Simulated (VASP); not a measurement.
Runs of VASP 6.6.1 on Cs. The structure is that of space group P6_3/mmc (No. 194), or close to it. The cells are those of the table. This isn't the form of Cs at room conditions, which is bcc.

```csv
cell,gap on the mesh (eV),pressure (GPa)
"a = 5.620, b = 5.620, c = 18.445 Å, angles 90.0, 90.0, 120.0°, 4 atoms",none,(b)
"a = 5.772, b = 5.772, c = 18.943 Å, angles 90.0, 90.0, 120.0°, 4 atoms",none,(a)
"a = 5.459, b = 5.459, c = 17.917 Å, angles 90.0, 90.0, 120.0°, 4 atoms",none,0.3
"a = 5.541, b = 5.541, c = 18.185 Å, angles 90.0, 90.0, 120.0°, 4 atoms",none,0.2
"a = 5.697, b = 5.697, c = 18.697 Å, angles 90.0, 90.0, 120.0°, 4 atoms",none,0.0
```

Alike in all rows: task single point; level RPBE; potentials or basis VASP PAW PBE potentials, release 64 (Cs_sv); no spin polarisation; k mesh 7 × 7 × 2; cutoff (eV) 520; smearing fermi-dirac 0.1 eV.

Question: Fill in the values left out.

Answer: (a) -0.1; (b) 0.1.

Caveats: the PAW data sets were made with another functional, which shifts forces and pressure a little; spin-orbit coupling is left out, which moves the levels of the heavy elements.

A k mesh can miss the band edges, and the runs leave out spin-orbit coupling on Cs.

A gap of «none» marks levels without a gap at the run's occupations.

Run times: 5 timed runs behind this (RPBE single point; inputs of 4 atoms) needed 3 to 4.2 min of wall time each (median 3.3 min), on one MPI rank of AMD EPYC 7R43 (Zen 3). Launch command: `mpirun -np 1 vasp_std > vasp.out`. The hosts were shared, so the times are rough.
